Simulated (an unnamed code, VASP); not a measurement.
**Two plane-wave programs on ZnS**

Contents of INCAR:

```
ALGO     = Normal         # electronic algorithm
EDIFF    = 1E-6           # SCF threshold, eV
ENCUT    = 520            # plane-wave cutoff, eV
GGA      = PE             # functional
ISIF     = 2              # what is computed and relaxed
ISMEAR   = 0              # smearing method
KPAR     = 4            
LASPH    = True           # aspherical terms in the spheres
LCHARG   = False          # write CHGCAR
LREAL    = False          # projectors in reciprocal space
LWAVE    = False          # write WAVECAR
NBANDS   = 66             # bands
NELM     = 80             # most SCF steps
PREC     = Accurate       # precision mode
SIGMA    = 0.05           # smearing width, eV
```

File KPOINTS:

```
k-points
0
Gamma
  8 8 2
```

Contents of POSCAR:

```
ZnS
1.0
   -3.8462043731      0.0000000000      0.0000000000
   -1.9231021865     -3.3309106952      0.0000000000
   -2.3077226238     -1.1103035651     18.8985751533
Zn S
6 6
Direct
   -0.0770478392      0.0000170468      0.7706488596
    0.4729521608      0.5000170468      0.2706488596
    0.3284650007      0.3888730775      0.6040807676
    0.8784650007      0.8888730775      0.1040807676
    0.1839841438      0.2777339568      0.9374981296
    0.7339841438      0.7777339568      0.4374981296
    0.4187881800      0.4583524461      0.3956426616
    0.8687881800      0.9583524461      0.8956426616
    0.2298254860      0.2360734508      0.0624796476
    0.6798254860      0.7360734508      0.5624796476
    0.2744031286      0.3472870220      0.7288389341
    0.8244031286      0.8472870220      0.2288389341
```

Input for the unnamed code:

```yaml
crystal:
  lattice:
    - [-3.8462043731, 0.0, 0.0]
    - [-1.9231021865, -3.3309106952, 0.0]
    - [-2.3077226238, -1.1103035651, 18.8985751533]
  atoms:
    - { symbol: Zn, position: [-0.0770478392, 1.70468e-05, 0.7706488596] }
    - { symbol: Zn, position: [0.4729521608, 0.5000170468, 0.2706488596] }
    - { symbol: Zn, position: [0.3284650007, 0.3888730775, 0.6040807676] }
    - { symbol: Zn, position: [0.8784650007, 0.8888730775, 0.1040807676] }
    - { symbol: Zn, position: [0.1839841438, 0.2777339568, 0.9374981296] }
    - { symbol: Zn, position: [0.7339841438, 0.7777339568, 0.4374981296] }
    - { symbol: S, position: [0.41878818, 0.4583524461, 0.3956426616] }
    - { symbol: S, position: [0.86878818, 0.9583524461, 0.8956426616] }
    - { symbol: S, position: [0.229825486, 0.2360734508, 0.0624796476] }
    - { symbol: S, position: [0.679825486, 0.7360734508, 0.5624796476] }
    - { symbol: S, position: [0.2744031286, 0.347287022, 0.7288389341] }
    - { symbol: S, position: [0.8244031286, 0.847287022, 0.2288389341] }
basis:
  ecutwfc: 420
kpoints:
  mp_grid: { grid: [8, 8, 2] }
hamiltonian:
  xc: pbe
scf:
  occupations: { method: gaussian, width: 0.05 }
output:
  forces: true
  stress: true
  eigenvalues: true
```

Alike in both runs: task single point; functional PBE; k mesh 8 × 8 × 2; occupations gaussian, width 0.05 eV; no spin polarisation.

|  | VASP | unnamed code |
| --- | --- | --- |
| version | VASP 6.6.1 | unnamed code |
| potentials or method | VASP PAW PBE potentials, release 64 (Zn, S) | scalar-relativistic, plane waves, PAW |
| plane-wave cutoff (eV) | 520 | 420 |
| valence electrons in the cell | 108 | 108 |

The unnamed code gave:

- gap on the k mesh at the Fermi level (eV): 2.02
- least direct gap on the mesh (eV): 2.02
- pressure (GPa): -0.1
- traceless stress, the component that is largest in VASP (GPa): 0.52
- rms of the force components (eV/Å): 0.056

Task: Which values does VASP return?

Result: gap on the k mesh at the Fermi level (eV): 2.02; least direct gap on the mesh (eV): 2.02; pressure (GPa): 0.1; traceless stress, the component that is largest in VASP (GPa): 0.51; rms of the force components (eV/Å): 0.056.

Atom by atom the forces differ by 0.001 eV/Å (rms over components). The functional is the same, so the differences come from potentials, cutoffs and numerics.

Time and hardware:

|  | unnamed code | VASP |
| --- | --- | --- |
| wall time | 40 s | not given |
| run on | 2 threads | 4 cores (one MPI rank each) |
| processor | Intel Xeon Platinum 8259CL (Skylake/Cascade Lake) | virtual AMD Turin |
| launch command | `dft run input.yaml --threads 2 --pin off --max-ram 5120MiB --backend cpu --events-out ev --progress --plain --runs-dir out` | `mpirun -np 4 vasp_std > vasp.out` |

Each time is that of a single run on a shared host, so it is rough. A run may also have computed things that aren't shown. The unnamed code was a development build. These times show the scale of the cost.
